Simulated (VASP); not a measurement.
# Hf2H5 in VASP: notebook, part 2 of 2

VASP 6.6.1.

### 3 Single point, PBE

This run uses another cell than the first one, of 8.31 Å³/atom.

File INCAR:

```
PREC     = Accurate       # precision mode
ENCUT    = 520            # plane-wave cutoff, eV
EDIFF    = 1E-6           # SCF threshold, eV
ISMEAR   = 0              # smearing method
SIGMA    = 0.2            # smearing width, eV
LREAL    = F              # projectors in reciprocal space
LASPH    = T              # aspherical terms in the spheres
NELM     = 80             # most SCF steps
ALGO     = Normal         # electronic algorithm
ISIF     = 2              # what is computed and relaxed
LWAVE    = F              # write WAVECAR
LCHARG   = F              # write CHGCAR
GGA      = PE             # functional
NBANDS   = 22             # bands
```

File KPOINTS:

```
regular mesh
0
Gamma
  4 4 3
```

File POSCAR:

```
Hf2H5
1.0
    4.3684236747      0.0000000000      0.0000000000
    0.0000000000      4.3684236747      0.0000000000
    0.0000000000      0.0000000000      3.0478178812
Hf H
2 5
Direct
    0.5000000000      0.0000000000      0.3701258373
    0.0000000000      0.5000000000      0.3701258373
    0.0000000000      0.0000000000      0.3679467223
    0.2589267808      0.2589267808      0.8705192733
    0.7410732192      0.7410732192      0.8705192733
    0.7410732192      0.2589267808      0.8705192733
    0.2589267808      0.7410732192      0.8705192733
```

Potentials or basis: VASP PAW PBE potentials, release 64 (Hf_pv, H).

Command:

```
$ cat potpaw_PBE.64/Hf_pv/POTCAR potpaw_PBE.64/H/POTCAR > POTCAR
$ mpirun -np 1 vasp_std > vasp.out
```

OUTCAR:

```text
PREC = Accurate
   ENCUT = 520
   EDIFF = 1E-6
   ISMEAR = 0
   LREAL = F
   LASPH = T
   NELM = 80
   ISIF = 2
   GGA = PE

 ion  position               nearest neighbor table
   1  0.500  0.000  0.370-   4 2.17   5 2.17   6 2.17   7 2.17   4 2.17   5 2.17   6 2.17   7 2.17
                             3 2.18   3 2.18   2 3.09   2 3.09   2 3.09   2 3.09
   2  0.000  0.500  0.370-   4 2.17   5 2.17   6 2.17   7 2.17   4 2.17   5 2.17   6 2.17   7 2.17
                             3 2.18   3 2.18   1 3.09   1 3.09   1 3.09   1 3.09
   3  0.000  0.000  0.368-   1 2.18   2 2.18   2 2.18   1 2.18
   4  0.259  0.259  0.871-   1 2.17   2 2.17   1 2.17   2 2.17
   5  0.741  0.741  0.871-   1 2.17   2 2.17   1 2.17   2 2.17
   6  0.741  0.259  0.871-   1 2.17   2 2.17   1 2.17   2 2.17
   7  0.259  0.741  0.871-   1 2.17   2 2.17   1 2.17   2 2.17

  LATTYP: Found a simple tetragonal cell.
 ALAT       =     4.3684236747
 C/A-ratio  =     0.6976928311

  Lattice vectors:

 A1 = (   4.3684236747,   0.0000000000,   0.0000000000)
 A2 = (   0.0000000000,   4.3684236747,   0.0000000000)
 A3 = (   0.0000000000,   0.0000000000,   3.0478178812)

Analysis of symmetry for initial positions (statically):
=====================================================================
 Subroutine PRICEL returns:
 Original cell was already a primitive cell.

 Routine SETGRP: Setting up the symmetry group for a
 simple tetragonal supercell.

 Subroutine GETGRP returns: Found  8 space group operations
 (whereof  8 operations were pure point group operations)
 out of a pool of 16 trial point group operations.

The static configuration has the point symmetry C_4v.

Analysis of symmetry for dynamics (positions and initial velocities):
=====================================================================
 Subroutine PRICEL returns:
 Original cell was already a primitive cell.

 Routine SETGRP: Setting up the symmetry group for a
 simple tetragonal supercell.

 Subroutine GETGRP returns: Found  8 space group operations
 (whereof  8 operations were pure point group operations)
 out of a pool of 16 trial point group operations.

The dynamic configuration has the point symmetry C_4v.

 Subroutine INISYM returns: Found  8 space group operations
 (whereof  8 operations are pure point group operations),
 and found     1 'primitive' translations

----------------------------------------------------------------------------------------

                                     Primitive cell

  volume of cell :      58.1619

  direct lattice vectors                    reciprocal lattice vectors
     4.368423675  0.000000000  0.000000000     0.228915525  0.000000000  0.000000000
     0.000000000  4.368423675  0.000000000     0.000000000  0.228915525  0.000000000
     0.000000000  0.000000000  3.047817881     0.000000000  0.000000000  0.328103594

  length of vectors
     4.368423675  4.368423675  3.047817881     0.228915525  0.228915525  0.328103594

  position of ions in fractional coordinates (direct lattice)
     0.500000000  0.000000000  0.370125837
     0.000000000  0.500000000  0.370125837
     0.000000000  0.000000000  0.367946722
     0.258926781  0.258926781  0.870519273
     0.741073219  0.741073219  0.870519273
     0.741073219  0.258926781  0.870519273
     0.258926781  0.741073219  0.870519273

  ion indices of the primitive-cell ions
   primitive index   ion index
                 1           1
[... 43 lines left out ...]
  0.500000  0.000000  0.333333      4.000000
  0.250000  0.250000  0.333333      8.000000
  0.500000  0.250000  0.333333      8.000000
  0.500000  0.500000  0.333333      2.000000
   k-points           NKPTS =     12   k-points in BZ     NKDIM =     12   number of bands    NBANDS=     22
   number of dos      NEDOS =    301   number of ions     NIONS =      7
   total plane-waves  NPLWV =  24576
   dimension x,y,z NGX =    32 NGY =   32 NGZ =   24
   dimension x,y,z NGXF=    64 NGYF=   64 NGZF=   48
   ions per type =               2   5
   NGX,Y,Z   is equivalent  to a cutoff of  12.18, 12.18, 13.09 a.u.
   NGXF,Y,Z  is equivalent  to a cutoff of  24.36, 24.36, 26.18 a.u.
 SYSTEM =  unknown system
   PREC   = accura    normal or accurate (medium, high low for compatibility)
   ISTART =      0    job   : 0-new  1-cont  2-samecut
   ICHARG =      2    charge: 1-file 2-atom 10-const
   ISPIN  =      1    spin polarized calculation?
   LNONCOLLINEAR =      F non collinear calculations
   LSORBIT =      F    spin-orbit coupling
   LASPH  =      T    aspherical Exc in radial PAW
   ENCUT  =  520.0 eV  38.22 Ry    6.18 a.u.   8.12  8.12  5.67*2*pi/ulx,y,z
   NELM   =     80;   NELMIN=  2; NELMDL= -5     # of ELM steps
   EDIFF  = 0.1E-05   stopping-criterion for ELM
   LREAL  =      F    real-space projection
   EDIFFG = 0.1E-04   stopping-criterion for IOM
   NSW    =      0    number of steps for IOM
   IBRION =     -1    ionic relax: 0-MD 1-quasi-New 2-CG
   NFREE  =      0    steps in history (QN), initial steepest desc. (CG)
   ISIF   =      2    stress and relaxation
   ISYM   =      2    0-nonsym 1-usesym 2-fastsym
   POTIM  = 0.5000    time-step for ionic-motion
   TEBEG  =    0.0;   TEEND  =   0.0 temperature during run
   PSTRESS=    0.0 pullay stress
   NELECT =      25.0000    total number of electrons
   NUPDOWN=      -1.0000    fix difference up-down
   EMIN   =  10.00;   EMAX   =-10.00  energy-range for DOS
   EFERMI =   0.00;   METHOD = LEGACY
   ISMEAR =     0;   SIGMA  =   0.20  broadening in eV -4-tet -1-fermi 0-gaus
   EFERMI_NEDOS =   21; number of points for ismear=-14 and -15
   IALGO  =     38    algorithm
   IMIX   =      4    mixing-type and parameters
     AMIX     =   0.40;   BMIX     =  1.00
     AMIX_MAG =   1.60;   BMIX_MAG =  1.00
  volume/ion in A,a.u.               =       8.31        56.07
  Fermi-wavevector in a.u.,A,eV,Ry     =   1.235498  2.334752 20.768680  1.526455
  Thomas-Fermi vector in A             =   2.370145
   LORBIT       =      0    0 simple, 1 ext, 2 COOP (PROOUT), +10 PAW based schemes
   GGA     = PE    functional components
   LHFCALC =     F    Hartree Fock is set to
   AEXX    =    0.0000 exact exchange contribution
   IVDW    =     0    specifies the selected vdW correction
   LEPSILON=     F    determine dielectric tensor
   LRPA    =     F    only Hartree local field effects (RPA)
 non-spin polarized calculation
 Gauss-broadening in eV      SIGMA  =   0.20
  energy-cutoff  :      520.00
  volume of cell :       58.16
 maximum number of plane-waves:      1608
   NGX = 17   NGY = 17   NGZ = 11

 number of electron      25.0000008 magnetization

 Free energy of the ion-electron system (eV)
  ---------------------------------------------------
  ext. energy  EPLUGINS =         0.00000000
  ---------------------------------------------------
  free energy    TOTEN  =       -38.14141342 eV

  energy without entropy =      -38.09821381  energy(sigma->0) =      -38.11981361

 E-fermi :   4.7891     XC(G=0): -11.1472

 val. band max:        4.6198448887   @ k =   0.5000   0.5000   0.0000
 cond. band min:       4.8539906777   @ k =   0.2500   0.2500   0.3333
 fundamental gap:      0.2341457889
 Fermi energy:         4.7891349248

 k-point     1 :       0.0000    0.0000    0.0000
  band No.  band energies     occupation
      1     -26.7575      2.00000
      2     -26.7575      2.00000
      3     -26.2193      2.00000
      4     -26.2193      2.00000
      5     -26.1966      2.00000
      6     -26.0952      2.00000
[... 289 lines left out ...]
     21      11.8714      0.00000
     22      12.5040      0.00000

------------------------ aborting loop because EDIFF is reached ----------------------------------------

  FORCE on cell =-STRESS in cart. coord.  units (eV):
  Direction    XX          YY          ZZ          XY          YZ          ZX
  --------------------------------------------------------------------------------------
  -------------------------------------------------------------------------------------
  Total       -0.0997533     -0.0997533     -0.2870337      0.0000000      0.0000000     -0.0000000
  in kB       -2.7478897     -2.7478897     -7.9068773      0.0000000      0.0000000     -0.0000000
  external PRESSURE =      -4.4675522 kB  Pullay stress =       0.0000000 kB

 VOLUME and BASIS-vectors are now :
 -----------------------------------------------------------------------------
  energy-cutoff  :      520.00
  volume of cell :       58.16
      direct lattice vectors                 reciprocal lattice vectors
     4.368423675  0.000000000  0.000000000     0.228915525  0.000000000  0.000000000
     0.000000000  4.368423675  0.000000000     0.000000000  0.228915525  0.000000000
     0.000000000  0.000000000  3.047817881     0.000000000  0.000000000  0.328103594

 POSITION                                       TOTAL-FORCE (eV/Angst)
 -----------------------------------------------------------------------------------
      2.18421      0.00000      1.12808        -0.000000     -0.000000      0.001268
      0.00000      2.18421      1.12808        -0.000000     -0.000000      0.001268
      0.00000      0.00000      1.12143        -0.000000     -0.000000      0.020289
      1.13110      1.13110      2.65318        -0.001313     -0.001313     -0.005707
      3.23732      3.23732      2.65318         0.001313      0.001313     -0.005707
      3.23732      1.13110      2.65318         0.001313     -0.001313     -0.005707
      1.13110      3.23732      2.65318        -0.001313      0.001313     -0.005707
 -----------------------------------------------------------------------------------
    total drift:                               -0.000000     -0.000000      0.000437

  FREE ENERGIE OF THE ION-ELECTRON SYSTEM (eV)
  ---------------------------------------------------
  free  energy   TOTEN  =       -38.1414134156 eV

  energy  without entropy=      -38.0982138070  energy(sigma->0) =      -38.11981361
```

It took 7.2 s on 1 thread of AMD EPYC 9R45 (Zen 5), shared host; peak memory 0.13 GiB.

What came out:

```
Free energy            : -38.1414 eV
Pressure               : -0.4 GPa
Largest force          : 0.020 eV/Å
Band gap on the k mesh : zero (an odd number of electrons rules out a gap without spin polarisation)
```

Forces on the atoms (eV/Å):
```
Hf   0.000  0.000  0.001
Hf   0.000  0.000  0.001
H    0.000  0.000  0.020
H   -0.001 -0.001 -0.006
H    0.001  0.001 -0.006
H    0.001 -0.001 -0.006
H   -0.001  0.001 -0.006
```

Caveat: the k points lie up to 0.69 Å⁻¹ apart, too coarse for converged energies and pressures of a metal; spin-orbit coupling is left out, which moves the levels of the heavy elements; an odd number of electrons without spin polarisation forces a metal; a magnetic or distorted state may lie lower.

### 4 Relaxation of cell and atoms, PBE

This run uses another cell than the first one, of 9.54 Å³/atom.

File INCAR:

```
SYSTEM = Hf2H5
PREC = Accurate
ENCUT = 600
EDIFF = 1E-7
ISMEAR = 0
SIGMA = 0.2
LREAL = .FALSE.
LASPH = .TRUE.
NELM = 100
ALGO = Normal
ISIF = 3
LWAVE = .FALSE.
LCHARG = .FALSE.
GGA = PE
IBRION = 2
NSW = 36
EDIFFG = -0.08
```

File KPOINTS:

```
Automatic mesh
0
G
  5 5 3
  0 0 0
```

File POSCAR:

```
Hf2H5
1.0
    3.6157174100      0.0000000000      0.0000000000
    0.0000000000      3.6157174100      0.0000000000
    0.0000000000      0.0000000000      5.1080772200
Hf H
2 5
Direct
    0.0000000000      0.0000000000      0.0000000000
    0.5000000000      0.5000000000      0.5000000000
    0.0000000000      0.5000000000      0.7500000000
    0.5000000000      0.0000000000      0.7500000000
    0.0000000000      0.5000000000      0.2500000000
    0.5000000000      0.0000000000      0.2500000000
    0.5000000000      0.5000000000      0.0000000000
```

Command:

```
$ cat potpaw_PBE.64/Hf_pv/POTCAR potpaw_PBE.64/H/POTCAR > POTCAR
$ mpirun -np 1 vasp_std > vasp.out
```

Run time: 37 s. Hardware: 1 thread of AMD EPYC 9R45 (Zen 5), shared host; peak memory 0.17 GiB.

It converged, with:

```
Free energy                           : -38.9173 eV
Relaxed volume                        : 7.60 Å³/atom
Relaxed cell                          : a = 3.421 Å, b = 3.421 Å, c = 4.543 Å, α = 90.00°, β = 90.00°, γ = 90.00°
Space group after relaxing (to 0.1 Å) : P4/mmm (No. 123)
Energy gained by relaxing             : 164.1 meV/atom
Ionic steps                           : 6
Pressure after relaxing               : 1.0 GPa
Largest force after relaxing          : 0.040 eV/Å
Band gap on the k mesh                : zero (an odd number of electrons rules out a gap without spin polarisation)
```

Forces on the atoms (eV/Å):
```
Hf   0.000  0.000  0.000
Hf   0.000  0.000  0.000
H    0.000  0.000  0.040
H    0.000  0.000  0.040
H    0.000  0.000 -0.040
H    0.000  0.000 -0.040
H    0.000  0.000  0.000
```

Stress tensor (GPa, compression positive):
```
 1.59  0.00  0.00
 0.00  1.59  0.00
 0.00  0.00 -0.22
```

Step by step:
| step | energy change (eV) | largest force (eV/Å) | pressure (GPa) | volume (Å³) |
| --- | --- | --- | --- | --- |
| 1 | 0.0000 | 0.2614 | -21.45 | 66.78 |
| 2 | -1.0654 | 0.2287 | -4.29 | 55.18 |
| 3 | -1.0920 | 0.2200 | 0.03 | 53.52 |
| 4 | -1.0920 | 0.2186 | 0.72 | 53.28 |
| 5 | -1.1167 | 0.1451 | 0.73 | 53.26 |
| 6 | -1.1485 | 0.0404 | 0.99 | 53.17 |

Final structure:
```yaml
crystal:
  lattice:
    - [3.42117, 0.00000, 0.00000]
    - [0.00000, 3.42117, 0.00000]
    - [0.00000, 0.00000, 4.54269]
  atoms:
    - { symbol: Hf, position: [0.00000, 0.00000, 0.00000] }
    - { symbol: Hf, position: [0.50000, 0.50000, 0.50000] }
    - { symbol: H, position: [0.00000, 0.50000, 0.73857] }
    - { symbol: H, position: [0.50000, 0.00000, 0.73857] }
    - { symbol: H, position: [0.00000, 0.50000, 0.26143] }
    - { symbol: H, position: [0.50000, 0.00000, 0.26143] }
    - { symbol: H, position: [0.50000, 0.50000, 0.00000] }
```

Levels at points of the mesh, in eV from the Fermi level:
| k point | band 8 | band 9 | band 10 | band 11 | band 12 | band 13 | band 14 | band 15 | band 16 |
| --- | --- | --- | --- | --- | --- | --- | --- | --- | --- |
| (0.00, 0.00, 0.00) | -7.93 | -6.41 | -5.48 | -2.03 | -0.90 | -0.90 | -0.47 | 1.72 | 2.17 |

Caveat: the k points lie up to 0.46 Å⁻¹ apart in the final cell, too coarse for converged energies and pressures of a metal; the volume moved by over 15 % at a fixed basis, so the end points are rough; spin-orbit coupling is left out, which moves the levels of the heavy elements; an odd number of electrons without spin polarisation forces a metal; a magnetic or distorted state may lie lower; the relaxation stopped at a loose force limit of 0.08 eV/Å, so its end isn't a converged minimum.

### 5 Single point, PBE

File INCAR:

```
ALGO = Normal
EDIFF = 1E-6
ENCUT = 520
GGA = PE
ISIF = 2
ISMEAR = 0
LASPH = T
LCHARG = F
LREAL = F
LWAVE = F
NBANDS = 22
NELM = 60
PREC = Accurate
SIGMA = 0.1
```

File KPOINTS:

```
k-points
0
Gamma
  10 10 8
```

File POSCAR:

```
Hf2H5
1.0
    3.3356311084      0.0000000000      0.0000000000
    0.0000000000      3.3356311084      0.0000000000
    0.0000000000      0.0000000000      4.8266034801
Hf H
2 5
Direct
    0.0000000000      0.0000000000      0.0000000000
    0.5000000000      0.5000000000      0.5000000000
    0.0000000000      0.5000000000      0.7381238268
    0.5000000000      0.0000000000      0.7381238268
    0.0000000000      0.5000000000      0.2618761732
    0.5000000000      0.0000000000      0.2618761732
    0.5000000000      0.5000000000      0.0000000000
```

Command:

```
$ cat potpaw_PBE.64/Hf_pv/POTCAR potpaw_PBE.64/H/POTCAR > POTCAR
$ mpirun -np 1 vasp_std > vasp.out
```

Run time: 49 s. Hardware: 1 thread of AMD EPYC 9R45 (Zen 5), shared host; peak memory 0.22 GiB.

The run converged. Its results:

```
Free energy            : -38.9060 eV
Pressure               : -0.8 GPa
Largest force          : 0.011 eV/Å
Band gap on the k mesh : zero (an odd number of electrons rules out a gap without spin polarisation)
```

Forces in eV/Å, atoms in the order of the input:
```
Hf   0.000  0.000  0.000
Hf   0.000  0.000  0.000
H    0.000  0.000  0.011
H    0.000  0.000  0.011
H    0.000  0.000 -0.011
H    0.000  0.000 -0.011
H    0.000  0.000  0.000
```

Levels at points of the mesh, in eV from the Fermi level:
| k point | band 8 | band 9 | band 10 | band 11 | band 12 | band 13 | band 14 | band 15 | band 16 | band 17 |
| --- | --- | --- | --- | --- | --- | --- | --- | --- | --- | --- |
| (0.00, 0.00, 0.00) | -7.34 | -6.38 | -6.03 | -1.98 | -0.81 | -0.60 | -0.60 | 2.06 | 2.40 | 4.12 |
| (0.50, 0.00, 0.00) | -8.29 | -6.44 | -6.36 | -4.71 | -1.74 | 0.24 | 1.03 | 1.56 | 1.57 | 3.79 |
| (0.50, 0.50, 0.00) | -7.50 | -7.50 | -5.79 | -5.79 | -4.21 | 3.96 | 4.11 | 4.11 | 4.13 | 4.33 |
| (0.00, 0.00, 0.50) | -9.73 | -6.01 | -5.67 | -3.12 | -1.07 | 0.70 | 0.70 | 0.80 | 0.80 | 2.96 |
| (0.50, 0.00, 0.50) | -8.80 | -7.43 | -5.76 | -1.48 | -0.89 | -0.85 | -0.83 | -0.33 | 3.71 | 3.94 |
| (0.50, 0.50, 0.50) | -6.75 | -6.75 | -6.66 | -6.66 | -2.90 | -0.49 | 0.12 | 4.34 | 4.52 | 4.92 |

Caveat: spin-orbit coupling is left out, which moves the levels of the heavy elements; an odd number of electrons without spin polarisation forces a metal; a magnetic or distorted state may lie lower.

### 6 Overview

| task | cell | k mesh | cutoff (eV) | smearing | gap on the mesh (eV) | pressure (GPa) | largest force (eV/Å) |
| --- | --- | --- | --- | --- | --- | --- | --- |
| single point | a = 3.457, b = 3.457, c = 4.487 Å, 7 atoms, atomic positions A | 5 × 5 × 3 | 520 | gaussian 0.2 eV | none | -0.4 | 0.03 |
| single point | a = 4.368, b = 4.368, c = 3.048 Å, 7 atoms, atomic positions B | 4 × 4 × 3 | 520 | gaussian 0.2 eV | none | -0.4 | 0.02 |
| relaxation of cell and atoms | relaxed from a = 3.616, b = 3.616, c = 5.108 Å, 7 atoms, atomic positions C | 5 × 5 × 3 | 600 | gaussian 0.2 eV | none | 1.0 | 0.04 |
| single point | a = 3.336, b = 3.336, c = 4.827 Å, 7 atoms, atomic positions D | 10 × 10 × 8 | 520 | gaussian 0.1 eV | none | -0.8 | 0.01 |

Alike in all rows: level PBE; potentials or basis VASP PAW PBE potentials, release 64 (Hf_pv, H); no spin polarisation.

Caveats: some runs use coarse meshes; spin-orbit coupling is left out, which moves the levels of the heavy elements; an odd number of electrons without spin polarisation forces a metal; a magnetic or distorted state may lie lower; the volume moved by over 15 % at a fixed basis, so the end points are rough (at least some runs); the relaxation stopped at a loose force limit of 0.08 eV/Å, so its end isn't a converged minimum (at least some runs).

Absolute energies hang on the potentials; compare differences alone.

The gap in the log of VASP goes by the Fermi energy; the results here count the filled bands.